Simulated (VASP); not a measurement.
Write the native input for VASP 6.6.1 that does the following.

```yaml
Task: single point
Functional: r2SCAN
Dispersion: rVV10
Potentials_or_basis: VASP PAW PBE potentials, release 64 (P)
Cutoff: 550 eV
k_mesh: 24 × 24 × 24
Occupations: gaussian, width 0.1 eV
Spin: no spin polarisation
Dipole_correction: no
Further_INCAR_settings: ALGO = Normal; EDIFF = 1e-06; NBANDS = 8
```

Crystal: P.

```xyz
1
Lattice="-1.1652 1.1652 1.1652 1.1652 -1.1652 1.1652 1.1652 1.1652 -1.1652" Properties=species:S:1:pos:R:3 pbc="T T T"
P     0.0000    0.0000    0.0000
```

This isn't the form of P at room conditions, which is orthorhombic.

The input as run:

POSCAR

```
P
1.0
   -1.1652091274      1.1652091274      1.1652091274
    1.1652091274     -1.1652091274      1.1652091274
    1.1652091274      1.1652091274     -1.1652091274
P
1
Direct
    0.0000000000      0.0000000000      0.0000000000
```

INCAR.step1

```
PREC = Accurate ; ENCUT = 550
ISMEAR = 0 ; SIGMA = 0.1
LREAL = False ; LASPH = True
NELM = 120 ; NBANDS = 8
GGA = PE ; ALGO = Normal
EDIFF = 1E-5 ; LWAVE = True
LCHARG = False ; GGA_COMPAT = False
```

INCAR.step2

```
PREC = Accurate ; ENCUT = 550
EDIFF = 1E-6 ; ISMEAR = 0
SIGMA = 0.1 ; LREAL = False
LASPH = True ; NELM = 120
ALGO = Normal ; ISIF = 2
LWAVE = False ; LCHARG = True
METAGGA = R2SCAN ; LMIXTAU = True
LUSE_VDW = True ; IVDW_NL = 2
BPARAM = 11.95 ; CPARAM = 0.0093
LELF = True ; LVHAR = True
NBANDS = 8 ; ISTART = 1
GGA_COMPAT = False
```

KPOINTS

```
regular mesh
0
Gamma
  24 24 24
```

Potentials or basis: VASP PAW PBE potentials, release 64 (P).

Launch:

```sh
$ cat potpaw_PBE.64/P/POTCAR > POTCAR
$ cp INCAR.step1 INCAR
$ mpirun -np 1 vasp_std > vasp.out
$ cp INCAR.step2 INCAR
$ mpirun -np 1 vasp_std > vasp.out
```

Results of the run:

| Item | Value |
| --- | --- |
| Pressure | 392.2 GPa |
| Band gap on the k mesh | zero (an odd number of electrons rules out a gap without spin polarisation) |

Caveat: the cell stands under pressure; the PAW data sets were made with another functional, which shifts forces and pressure a little; an odd number of electrons without spin polarisation forces a metal; a magnetic or distorted state may lie lower.

It took 40 s on 1 thread of Intel Xeon 8481C (shared host), peak memory 0.16 GiB.
